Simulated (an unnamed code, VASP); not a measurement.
# Two plane-wave programs on LiH

File POSCAR:

```
LiH
1.0
    2.7815484418      0.0000000000      0.0000000000
   -1.3907742209      2.4088916124      0.0000000000
    0.0000000000      0.0000000000      4.8729606993
Li H
2 2
Direct
    0.0000000000      0.0000000000      0.0000000000
    0.0000000000      0.0000000000      0.5000000000
    0.3333333333      0.6666666667      0.2500000000
    0.6666666667      0.3333333333      0.7500000000
```

The input INCAR.step1:

```
SYSTEM = LiH
PREC = Accurate
ENCUT = 520
ISMEAR = 0
SIGMA = 0.01
LREAL = .FALSE.
LASPH = .TRUE.
NELM = 80
NBANDS = 12
GGA = PE
ALGO = Normal
EDIFF = 1E-4
LWAVE = .TRUE.
LCHARG = .FALSE.
```

File INCAR.step2:

```
SYSTEM = LiH
PREC = Accurate
ENCUT = 520
EDIFF = 1E-7
ISMEAR = 0
SIGMA = 0.01
LREAL = .FALSE.
LASPH = .TRUE.
NELM = 80
ALGO = Normal
ISIF = 2
LWAVE = .FALSE.
LCHARG = .TRUE.
METAGGA = R2SCAN
LMIXTAU = .TRUE.
LELF = .TRUE.
LVHAR = .TRUE.
NBANDS = 12
ISTART = 1
```

File KPOINTS:

```
regular mesh
0
G
  12 12 6
  0 0 0
```

Input for the unnamed code:

```yaml
crystal:
  lattice:
    - [2.7815484418, 0.0, 0.0]
    - [-1.3907742209, 2.4088916124, 0.0]
    - [0.0, 0.0, 4.8729606993]
  atoms:
    - { symbol: Li, position: [0.0, 0.0, 0.0] }
    - { symbol: Li, position: [0.0, 0.0, 0.5] }
    - { symbol: H, position: [0.3333333333, 0.6666666667, 0.25] }
    - { symbol: H, position: [0.6666666667, 0.3333333333, 0.75] }
kpoints:
  mp_grid: { grid: [12, 12, 6] }
  band_path:
    path:
      - [0.0, 0.0, 0.0]
      - [0.5, 0.0, 0.0]
      - [0.3333333333, 0.3333333333, 0.0]
      - [0.0, 0.0, 0.5]
      - [0.5, 0.0, 0.5]
      - [0.3333333333, 0.3333333333, 0.5]
      - [0.0, 0.5, 0.0]
      - [0.0, -0.5, 0.416667]
      - [0.5, 0.0, 0.25]
    npoints: 1
hamiltonian:
  xc: r2scan
scf:
  occupations: { method: fixed }
  n_extra_bands: 5
output:
  forces: true
  stress: true
  eigenvalues: true
  write_density: true
  write_potential: true
  elf: true
  volumetric_format: npy
```

Alike in both runs: task single point; functional r2SCAN; k mesh 12 × 12 × 6; no spin polarisation.

|  | VASP | unnamed code |
| --- | --- | --- |
| version | VASP 6.6.1 | unnamed code |
| potentials or method | VASP PAW PBE potentials, release 64 (Li_sv, H) | plane waves, PAW |
| plane-wave cutoff (eV) | 520 | 500 |
| occupations | gaussian, width 0.01 eV | fixed |
| valence electrons in the cell | 8 | 8 |

```tsv
	VASP	unnamed code	unnamed code less VASP
gap on the k mesh at the Fermi level (eV)	5.01	4.98	-0.031
```

VASP's potentials were made for PBE, not for r2SCAN.

Noted on VASP's run: the cutoff is under 1.25 times that of the potentials, so the pressure is a little rough.

How long it took:

|  | unnamed code | VASP |
| --- | --- | --- |
| wall time | 10 s | not given |
| run on | 2 threads | 1 core |
| processor | Intel Xeon at 2.5 GHz (Skylake/Cascade Lake) | Intel Xeon 6975P-C (Granite Rapids) |
| launch command | `dft run input.yaml --threads 2 --pin off --max-ram 2211MiB --backend cpu --events-out ev --progress --plain --runs-dir out` | `mpirun -np 1 vasp_std > vasp.out` |

Each time is that of a single run on a host shared with other jobs, which can slow it. A run may also have computed things that aren't shown. The unnamed code was a development build.
